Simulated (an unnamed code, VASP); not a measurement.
AlAs in VASP and in the unnamed code

```
Al As
1.0
     4.03816    0.00000    0.00000
    -2.01908    3.49715    0.00000
     0.00000    0.00000   18.41728
Al As
2 2
Cartesian
  0.0000 2.3314 4.9586
  -2.0191 3.4972 9.2073
  2.0191 1.1657 4.5000
  0.0000 2.3314 8.7486
```

Alike in both runs: task single point; functional PBE; dispersion D3(BJ); k mesh 9 × 9 × 1; occupations gaussian, width 0.05 eV; no spin polarisation.

|  | VASP | unnamed code |
| --- | --- | --- |
| version | VASP 6.6.1 | unnamed code |
| potentials or method | VASP PAW PBE potentials, release 64 (Al, As), cutoff 400 eV | scalar-relativistic, plane waves, PAW |
| valence electrons in the cell | 16 | 36 |

|  | VASP | unnamed code | unnamed code less VASP |
| --- | --- | --- | --- |
| gap on the k mesh at the Fermi level (eV) | 0.80 | 0.80 | +0.002 |
| least direct gap on the mesh (eV) | 1.06 | 1.07 | +0.009 |
| rms of the force components (eV/Å) | 0.092 | 0.089 | -0.0028 |

VASP's potentials hold 16 valence electrons a cell and the unnamed code's 36, so a difference there can come from the potentials and not from the codes.

How long it took:

|  | VASP | unnamed code |
| --- | --- | --- |
| wall time | not given | 9 s |
| run on | 1 core | 1 thread |
| processor | Intel Xeon 6975P-C (Granite Rapids) | Arm Neoverse V2 |
| launch command | `mpirun -np 1 vasp_std > vasp.out` | `dft run input.yaml --threads 1 --pin off --max-ram 3072MiB --backend cpu --events-out ev --progress --plain --runs-dir out` |

Each run was timed once on a shared host, so it is rough. A run may also have computed things that aren't shown. The unnamed code was a development build. These times show the scale of the cost.
